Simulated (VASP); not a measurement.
# Bi2Se3 (R-3m) in VASP: further runs

Bi2Se3 is run at these levels: PBE; tasks: relaxation of shape and atoms at fixed volume.

Everything below comes from runs of VASP 6.6.1. Logs are shortened: lines on timing, memory, paths and dates and some standing lists are left out, and cuts for length are marked.

**1. The cell of the first run**

The structure is trigonal, space group R-3m (No. 166). Conventional cell: a = 4.136 Å, b = 4.136 Å, c = 30.156 Å, α = 90.00°, β = 90.00°, γ = 120.00°. Within 3.8 Å of Bi (site symmetry 3m) lie 6 Se at 2.85 to 3.07 Å. Within 4.3 Å of Se (site symmetry -3m) lie 6 Bi at 3.07 Å and 12 Se at 4.14 to 4.22 Å. Se (site symmetry 3m) has 3 Bi at 2.85 Å and 12 Se at 3.90 to 4.22 Å within 4.3 Å.

**2. Relaxation of shape and atoms at fixed volume, PBE (29.79 Å³/atom)**

The input, INCAR:

```
SYSTEM = Bi2Se3
PREC = Accurate
ENCUT = 500
EDIFF = 1E-7
ISMEAR = 0
SIGMA = 0.02
LREAL = .False.
LASPH = .True.
NELM = 120
ALGO = Normal
ISIF = 4
LWAVE = .False.
LCHARG = .False.
GGA = PE
IBRION = 2
NSW = 50
EDIFFG = -0.01
GGA_COMPAT = .False.
NELMIN = 4
KPAR = 8
```

The input, KPOINTS:

```
regular mesh
0
Gamma
  6 6 6
  0 0 0
```

The input, POSCAR:

```
Bi2Se3
1.0
    2.0680774480      1.1940050713     10.0521086975
   -2.0680774480      1.1940050713     10.0521086975
    0.0000000000     -2.3880101427     10.0521086974
Bi Se
2 3
Direct
    0.3972558149      0.3972558149      0.3972558149
    0.6027441851      0.6027441851      0.6027441851
    0.0000000000      0.0000000000      0.0000000000
    0.2178621653      0.2178621653      0.2178621653
    0.7821378347      0.7821378347      0.7821378347
```

Potentials or basis: VASP PAW PBE potentials, release 64 (Bi_d, Se).

Command:

```sh
$ cat potpaw_PBE.64/Bi_d/POTCAR potpaw_PBE.64/Se/POTCAR > POTCAR
$ mpirun -np 8 vasp_std > vasp.out
```

OUTCAR:

```text
SYSTEM = Bi2Se3
   PREC = Accurate
   ENCUT = 500
   EDIFF = 1E-7
   ISMEAR = 0
   LREAL = .False.
   LASPH = .True.
   NELM = 120
   ISIF = 4
   GGA = PE
   IBRION = 2
   NSW = 50
   EDIFFG = -0.01
   NELMIN = 4

 ion  position               nearest neighbor table
   1  0.397  0.397  0.397-   5 2.85   5 2.85   5 2.85   3 3.07   3 3.07   3 3.07
   2  0.603  0.603  0.603-   4 2.85   4 2.85   4 2.85   3 3.07   3 3.07   3 3.07
   3  0.000  0.000  0.000-   2 3.07   2 3.07   1 3.07   1 3.07   2 3.07   1 3.07
   4  0.218  0.218  0.218-   2 2.85   2 2.85   2 2.85
   5  0.782  0.782  0.782-   1 2.85   1 2.85   1 2.85

  LATTYP: Found a trigonal (rhomboedric) cell.
 ALAT       =    10.3318672905
 COS(alpha) =     0.9198680051

  Lattice vectors:

 A1 = (   2.0680774480,   1.1940050713,  10.0521086975)
 A2 = (  -2.0680774480,   1.1940050713,  10.0521086975)
 A3 = (   0.0000000000,  -2.3880101427,  10.0521086974)

Analysis of symmetry for initial positions (statically):
=====================================================================
 Subroutine PRICEL returns:
 Original cell was already a primitive cell.

 Routine SETGRP: Setting up the symmetry group for a
 trigonal (rhombohedral) supercell.

 Subroutine GETGRP returns: Found 12 space group operations
 (whereof 12 operations were pure point group operations)
 out of a pool of 12 trial point group operations.

The static configuration has the point symmetry D_3d.

Analysis of symmetry for dynamics (positions and initial velocities):
=====================================================================
 Subroutine PRICEL returns:
 Original cell was already a primitive cell.

 Routine SETGRP: Setting up the symmetry group for a
 trigonal (rhombohedral) supercell.

 Subroutine GETGRP returns: Found 12 space group operations
 (whereof 12 operations were pure point group operations)
 out of a pool of 12 trial point group operations.

The dynamic configuration has the point symmetry D_3d.

 Subroutine INISYM returns: Found 12 space group operations
 (whereof 12 operations are pure point group operations),
 and found     1 'primitive' translations

----------------------------------------------------------------------------------------

                                     Primitive cell

  volume of cell :     148.9297

  direct lattice vectors                    reciprocal lattice vectors
     2.068077448  1.194005071 10.052108697     0.241770443  0.139586230  0.033160538
    -2.068077448  1.194005071 10.052108697    -0.241770443  0.139586230  0.033160538
     0.000000000 -2.388010143 10.052108697     0.000000000 -0.279172460  0.033160538

  length of vectors
    10.331867290 10.331867290 10.331867290     0.281134992  0.281134992  0.281134992

  position of ions in fractional coordinates (direct lattice)
     0.397255815  0.397255815  0.397255815
     0.602744185  0.602744185  0.602744185
     0.000000000  0.000000000  0.000000000
     0.217862165  0.217862165  0.217862165
     0.782137835  0.782137835  0.782137835

  ion indices of the primitive-cell ions
   primitive index   ion index
                 1           1
                 2           2
                 3           3
                 4           4
                 5           5

----------------------------------------------------------------------------------------

 KPOINTS: regular mesh

Automatic generation of k-mesh.
 Grid dimensions read from file:
 generate k-points for:    6    6    6

 Generating k-lattice:

  Cartesian coordinates                     Fractional coordinates (reciprocal lattice)
     0.040295074  0.023264372  0.005526756     0.166666667 -0.000000000 -0.000000000
    -0.040295074  0.023264372  0.005526756    -0.000000000  0.166666667 -0.000000000
     0.000000000 -0.046528743  0.005526756    -0.000000000 -0.000000000  0.166666667

  Length of vectors
     0.046855832  0.046855832  0.046855832

  Shift w.r.t. Gamma in fractional coordinates (k-lattice)
     0.000000000  0.000000000  0.000000000

 Subroutine IBZKPT returns following result:
 ===========================================

 Found     32 irreducible k-points:

 Following reciprocal coordinates:
            Coordinates               Weight
  0.000000  0.000000  0.000000      1.000000
  0.166667  0.000000 -0.000000      6.000000
  0.333333  0.000000 -0.000000      6.000000
  0.500000  0.000000  0.000000      3.000000
  0.166667  0.166667 -0.000000      6.000000
  0.333333  0.166667  0.000000     12.000000
[... 16 lines left out ...]
  0.500000  0.500000  0.166667      6.000000
 -0.333333  0.500000  0.166667     12.000000
 [... further k-points ...]
   k-points           NKPTS =     32   k-points in BZ     NKDIM =     32   number of bands    NBANDS=     28
   number of dos      NEDOS =    301   number of ions     NIONS =      5
   total plane-waves  NPLWV = 512000
   dimension x,y,z NGX =    80 NGY =   80 NGZ =   80
   dimension x,y,z NGXF=   160 NGYF=  160 NGZF=  160
   ions per type =               2   3
   NGX,Y,Z   is equivalent  to a cutoff of  12.87, 12.87, 12.87 a.u.
   NGXF,Y,Z  is equivalent  to a cutoff of  25.74, 25.74, 25.74 a.u.
 SYSTEM =  Bi2Se3
   PREC   = accura    normal or accurate (medium, high low for compatibility)
   ISTART =      0    job   : 0-new  1-cont  2-samecut
   ICHARG =      2    charge: 1-file 2-atom 10-const
   ISPIN  =      1    spin polarized calculation?
   LNONCOLLINEAR =      F non collinear calculations
   LSORBIT =      F    spin-orbit coupling
   LASPH  =      T    aspherical Exc in radial PAW
   ENCUT  =  500.0 eV  36.75 Ry    6.06 a.u.  18.84 18.84 18.84*2*pi/ulx,y,z
   NELM   =    120;   NELMIN=  4; NELMDL= -5     # of ELM steps
   EDIFF  = 0.1E-06   stopping-criterion for ELM
   LREAL  =      F    real-space projection
   EDIFFG = -.1E-01   stopping-criterion for IOM
   NSW    =     50    number of steps for IOM
   IBRION =      2    ionic relax: 0-MD 1-quasi-New 2-CG
   NFREE  =      1    steps in history (QN), initial steepest desc. (CG)
   ISIF   =      4    stress and relaxation
   ISYM   =      2    0-nonsym 1-usesym 2-fastsym
   POTIM  = 0.5000    time-step for ionic-motion
   TEBEG  =    0.0;   TEEND  =   0.0 temperature during run
   PSTRESS=    0.0 pullay stress
   NELECT =      48.0000    total number of electrons
   NUPDOWN=      -1.0000    fix difference up-down
   EMIN   =  10.00;   EMAX   =-10.00  energy-range for DOS
   EFERMI =   0.00;   METHOD = LEGACY
   ISMEAR =     0;   SIGMA  =   0.02  broadening in eV -4-tet -1-fermi 0-gaus
   EFERMI_NEDOS =   21; number of points for ismear=-14 and -15
   IALGO  =     38    algorithm
   IMIX   =      4    mixing-type and parameters
     AMIX     =   0.40;   BMIX     =  1.00
     AMIX_MAG =   1.60;   BMIX_MAG =  1.00
  volume/ion in A,a.u.               =      29.79       201.01
  Fermi-wavevector in a.u.,A,eV,Ry     =   1.122436  2.121096 17.141460  1.259862
  Thomas-Fermi vector in A             =   2.259096
   LORBIT       =      0    0 simple, 1 ext, 2 COOP (PROOUT), +10 PAW based schemes
   GGA     = PE    functional components
   LHFCALC =     F    Hartree Fock is set to
   AEXX    =    0.0000 exact exchange contribution
   IVDW    =     0    specifies the selected vdW correction
   LEPSILON=     F    determine dielectric tensor
   LRPA    =     F    only Hartree local field effects (RPA)
 conjugate gradient relaxation of ions
 non-spin polarized calculation
 Gauss-broadening in eV      SIGMA  =   0.02
  energy-cutoff  :      500.00
  volume of cell :      148.93
 maximum number of plane-waves:      3811
 NGX is ok and might be reduce to    80

--------------------------------------- Ionic step        1  -------------------------------------------

 number of electron      47.9999999 magnetization

 Free energy of the ion-electron system (eV)
  ---------------------------------------------------
  ext. energy  EPLUGINS =         0.00000000
  ---------------------------------------------------
  free energy    TOTEN  =       -20.19763557 eV

  energy without entropy =      -20.19763557  energy(sigma->0) =      -20.19763557

------------------------ aborting loop because EDIFF is reached ----------------------------------------

  FORCE on cell =-STRESS in cart. coord.  units (eV):
  Direction    XX          YY          ZZ          XY          YZ          ZX
  --------------------------------------------------------------------------------------
  -------------------------------------------------------------------------------------
  Total        2.0086153      2.0086153      1.8361273      0.0000000      0.0000000      0.0000000
  in kB       21.6085668     21.6085668     19.7529502      0.0000000      0.0000000      0.0000000
  external PRESSURE =      20.9900279 kB  Pullay stress =       0.0000000 kB
[... 98 lines left out ...]
  FREE ENERGIE OF THE ION-ELECTRON SYSTEM (eV)
  ---------------------------------------------------
  free  energy   TOTEN  =       -20.2053750239 eV

  energy  without entropy=      -20.2053750239  energy(sigma->0) =      -20.20537502

[... ionic steps 4 to 7 ...]

--------------------------------------- Ionic step        8  -------------------------------------------

 number of electron      48.0000005 magnetization

------------------------ aborting loop because EDIFF is reached ----------------------------------------

  FORCE on cell =-STRESS in cart. coord.  units (eV):
  Direction    XX          YY          ZZ          XY          YZ          ZX
  --------------------------------------------------------------------------------------
  -------------------------------------------------------------------------------------
  Total        0.5446000      0.5446000      0.6232977      0.0000000      0.0000000      0.0000000
  in kB        5.8587753      5.8587753      6.7054001      0.0000000      0.0000000      0.0000000
  external PRESSURE =       6.1409836 kB  Pullay stress =       0.0000000 kB
[... 63 lines left out ...]
  energy  without entropy=      -20.2199525083  energy(sigma->0) =      -20.21995251

--------------------------------------- Ionic step       10  -------------------------------------------

 number of electron      48.0000005 magnetization

 Free energy of the ion-electron system (eV)
  ---------------------------------------------------
  ext. energy  EPLUGINS =         0.00000000
  ---------------------------------------------------
  free energy    TOTEN  =       -20.21998599 eV

  energy without entropy =      -20.21998599  energy(sigma->0) =      -20.21998599

 E-fermi :   4.4152     XC(G=0):  -9.2463

 val. band max:        4.2868962024   @ k =   0.0000   0.0000   0.0000
 cond. band min:       4.6610007338   @ k =   0.0000   0.0000   0.0000
 fundamental gap:      0.3741045314
 Fermi energy:         4.4152181074

 k-point     1 :       0.0000    0.0000    0.0000
  band No.  band energies     occupation
      1     -18.6771      2.00000
      2     -18.6771      2.00000
      3     -18.6757      2.00000
      4     -18.6757      2.00000
      5     -18.6717      2.00000
      6     -18.6694      2.00000
[... 733 lines left out ...]
     27       6.7035      0.00000
     28       7.9475      0.00000

 [... further k-points ...]

------------------------ aborting loop because EDIFF is reached ----------------------------------------

  FORCE on cell =-STRESS in cart. coord.  units (eV):
  Direction    XX          YY          ZZ          XY          YZ          ZX
  --------------------------------------------------------------------------------------
  -------------------------------------------------------------------------------------
  Total        0.6042886      0.6042886      0.6372056      0.0000000      0.0000000      0.0000000
  in kB        6.5009017      6.5009017      6.8550205      0.0000000      0.0000000      0.0000000
  external PRESSURE =       6.6189413 kB  Pullay stress =       0.0000000 kB
[... 20 lines left out ...]
  FREE ENERGIE OF THE ION-ELECTRON SYSTEM (eV)
  ---------------------------------------------------
  free  energy   TOTEN  =       -20.2199859867 eV

  energy  without entropy=      -20.2199859867  energy(sigma->0) =      -20.21998599

 reached required accuracy - stopping structural energy minimisation
```

Wall time 21 min (8 MPI ranks of AMD EPYC 7R13 (Zen 3), shared host); peak memory 1.1 GiB.

What came out:

| Property | Result |
| --- | --- |
| Free energy | -20.2200 eV |
| Energy gained by relaxing | 4.5 meV/atom |
| Ionic steps | 10 |
| Pressure after relaxing | 0.7 GPa |
| Largest force after relaxing | 0.006 eV/Å |
| Band gap on the k mesh | 0.37 eV |

Forces on the atoms (eV/Å):
```
Bi   0.000  0.000 -0.004
Bi   0.000  0.000  0.004
Se   0.000  0.000  0.000
Se   0.000  0.000 -0.006
Se   0.000  0.000  0.006
```

The path:
```csv
step,energy change (eV),largest force (eV/Å),pressure (GPa),volume (Å³)
1,0.0000,0.2660,2.10,148.93
2,-0.0058,0.1557,1.84,148.93
3,-0.0077,0.1754,1.56,148.93
4,-0.0115,0.1540,1.42,148.93
5,-0.0194,0.0923,1.03,148.93
6,-0.0200,0.0376,0.29,148.93
7,-0.0222,0.0316,0.63,148.93
8,-0.0222,0.0287,0.61,148.93
9,-0.0223,0.0206,0.68,148.93
10,-0.0224,0.0056,0.66,148.93
```

Final structure:
```cif
data_structure
_symmetry_space_group_name_H-M 'P 1'
_symmetry_Int_Tables_number 1
_cell_length_a 10.1452
_cell_length_b 10.1452
_cell_length_c 10.1452
_cell_angle_alpha 23.762
_cell_angle_beta 23.762
_cell_angle_gamma 23.762
_cell_volume 148.93
loop_
_atom_site_label
_atom_site_type_symbol
_atom_site_fract_x
_atom_site_fract_y
_atom_site_fract_z
_atom_site_occupancy
Bi1 Bi 0.39890 0.39890 0.39890 1
Bi2 Bi 0.60110 0.60110 0.60110 1
Se1 Se 0.00000 0.00000 0.00000 1
Se2 Se 0.21466 0.21466 0.21466 1
Se3 Se 0.78534 0.78534 0.78534 1
```

Levels at points of the mesh, in eV from the valence-band top:
```csv
k point,band 21,band 22,band 23,band 24,band 25,band 26,band 27,band 28
"(0.00, 0.00, 0.00)",-1.56,-1.02,-1.02,0.00,0.37,1.60,1.60,2.24
"(0.50, 0.00, 0.00)",-2.61,-1.78,-1.08,-0.52,1.04,2.15,3.09,3.13
"(0.50, 0.50, 0.00)",-1.77,-1.56,-1.35,-0.93,1.48,2.11,2.62,3.09
"(0.50, 0.50, 0.50)",-1.33,-1.14,-1.14,-0.37,0.68,1.80,1.80,2.17
```

Caveat: spin-orbit coupling is left out, which moves the levels of the heavy elements. A k mesh can miss the band edges.

**3. Relaxation of shape and atoms at fixed volume, PBE (32.64 Å³/atom)**

This run uses another cell than the first one, of 32.64 Å³/atom.

The input, INCAR:

```
PREC = Accurate
ENCUT = 500
EDIFF = 1E-7
ISMEAR = 0
SIGMA = 0.02
LREAL = False
LASPH = True
NELM = 120
ALGO = Normal
ISIF = 4
LWAVE = False
LCHARG = False
GGA = PE
IBRION = 2
NSW = 50
EDIFFG = -0.01
GGA_COMPAT = False
NELMIN = 4
KPAR = 8
```

The input, KPOINTS:

```
regular mesh
0
Gamma
  6 6 6
```

The input, POSCAR:

```
Bi2Se3
1.0
    2.1143871063      1.2207419650     10.5373435883
   -2.1143871063      1.2207419650     10.5373435883
    0.0000000000     -2.4414839300     10.5373435883
Bi Se
2 3
Direct
    0.3955941726      0.3955941726      0.3955941726
    0.6044058274      0.6044058274      0.6044058274
    0.0000000000      0.0000000000      0.0000000000
    0.2210304531      0.2210304531      0.2210304531
    0.7789695469      0.7789695469      0.7789695469
```

Potentials or basis: VASP PAW PBE potentials, release 64 (Bi_d, Se).

Command:

```sh
$ cat potpaw_PBE.64/Bi_d/POTCAR potpaw_PBE.64/Se/POTCAR > POTCAR
$ mpirun -np 8 vasp_std > vasp.out
```

It took 12 min on 8 MPI ranks of Intel Xeon 6975P-C (Granite Rapids), shared host; peak memory 1.1 GiB.

It converged, with:

- Free energy: -20.2347 eV
- Energy gained by relaxing: 3.9 meV/atom
- Ionic steps: 10
- Pressure after relaxing: -0.1 GPa
- Band gap on the k mesh: 0.75 eV (least direct gap 0.85 eV)

Step by step:
```
step  energy change (eV)  largest force (eV/Å)  pressure (GPa)  volume (Å³)
   1              0.0000                0.2196           -1.43       163.19
   2             -0.0040                0.1416           -1.25       163.19
   3             -0.0060                0.1433           -1.01       163.19
   4             -0.0088                0.1294           -0.91       163.19
   5             -0.0153                0.0875           -0.60       163.19
   6             -0.0194                0.0177            0.04       163.19
   7             -0.0196                0.0141           -0.08       163.19
   8             -0.0196                0.0134           -0.06       163.19
   9             -0.0196                0.0173           -0.11       163.19
  10             -0.0196                0.0018           -0.08       163.19
```

Final structure:
```
Bi Se
1.0
     2.09399    1.20897   10.74360
    -2.09399    1.20897   10.74360
     0.00000   -2.41794   10.74360
Bi Se
2 3
Direct
  0.39384 0.39384 0.39384
  0.60616 0.60616 0.60616
  0.00000 0.00000 0.00000
  0.22420 0.22420 0.22420
  0.77580 0.77580 0.77580
```

Levels at points of the mesh, in eV from the valence-band top:
```
           k point  band 20  band 21  band 22  band 23  band 24  band 25  band 26  band 27  band 28
(0.00, 0.00, 0.00)    -1.11    -1.11    -0.68    -0.68    -0.10     0.75     2.04     2.04     2.54
(0.50, 0.00, 0.00)    -2.14    -1.92    -1.13    -0.79    -0.47     1.50     2.69     3.09     3.45
(0.50, 0.50, 0.00)    -2.08    -1.62    -0.99    -0.85    -0.73     1.72     2.62     2.83     3.42
(0.50, 0.50, 0.50)    -1.08    -0.79    -0.70    -0.70    -0.35     0.84     2.09     2.09     2.51
```

Caveat: spin-orbit coupling is left out, which moves the levels of the heavy elements.
